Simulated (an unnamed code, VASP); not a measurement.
# Cl in VASP and in the unnamed code

Contents of INCAR:

```
SYSTEM = Cl
ALGO = Normal
EDIFF = 1E-6
ENCUT = 520
GGA = PE
ISIF = 2
ISMEAR = -1
LASPH = .True.
LCHARG = .True.
LELF = .True.
LREAL = .False.
LVHAR = .True.
LWAVE = .False.
NBANDS = 14
NELM = 80
PREC = Accurate
SIGMA = 0.1
```

The input KPOINTS:

```
k-points
0
Gamma
  11 11 11
  0 0 0
```

POSCAR

```
Cl
1.0
    0.0000000000      2.5720878620      2.5720878620
    2.5720878620      0.0000000000      2.5720878620
    2.5720878620      2.5720878620      0.0000000000
Cl
2
Direct
   -0.1250000000     -0.1250000000     -0.1250000000
    0.1250000000      0.1250000000      0.1250000000
```

Input for the unnamed code:

```yaml
crystal:
  lattice:
    - [0.0, 2.572087862, 2.572087862]
    - [2.572087862, 0.0, 2.572087862]
    - [2.572087862, 2.572087862, 0.0]
  atoms:
    - { symbol: Cl, position: [-0.125, -0.125, -0.125] }
    - { symbol: Cl, position: [0.125, 0.125, 0.125] }
kpoints:
  mp_grid: { grid: [11, 11, 11] }
scf:
  occupations: { method: fermi_dirac, width: 0.1 }
hamiltonian:
  xc: pbe
  pseudopotentials: { kind: all_electron, lapw: { basis_error: 0.001 } }
output:
  forces: true
  stress: true
  eigenvalues: true
  populations: true
```

Change from the starting cell: volume scaled by 0.5, LAPW.

Alike in both runs: task single point; functional PBE; k mesh 11 × 11 × 11; occupations fermi-dirac, width 0.1 eV; no spin polarisation.

```csv
,VASP,unnamed code
version,VASP 6.6.1,unnamed code
potentials or method,"VASP PAW PBE potentials, release 64 (Cl), cutoff 520 eV","all-electron LAPW, scalar-relativistic"
```

```csv
,VASP,unnamed code,unnamed code less VASP
pressure (GPa),52.8,53.0,+0.24
```

Both programs put the cell under a high pressure, so it lies far from rest at this level. The unnamed code ran all-electron here, and VASP with PAW potentials.

Time and hardware:

|  | VASP | unnamed code |
| --- | --- | --- |
| wall time | not given | 7.6 s |
| run on | 1 core | 1 thread |
| processor | Intel Xeon Platinum 8375C (Ice Lake) | Arm Neoverse V1 |
| launch command | `mpirun -np 1 vasp_std > vasp.out` | `dft run input.yaml --threads 1 --pin off --max-ram 2048MiB --backend cpu --events-out ev --progress --plain --runs-dir out` |

Each run was timed once on a shared host, so it is rough. A run may also have computed things that aren't shown. The unnamed code was a development build. These times show the scale of the cost.
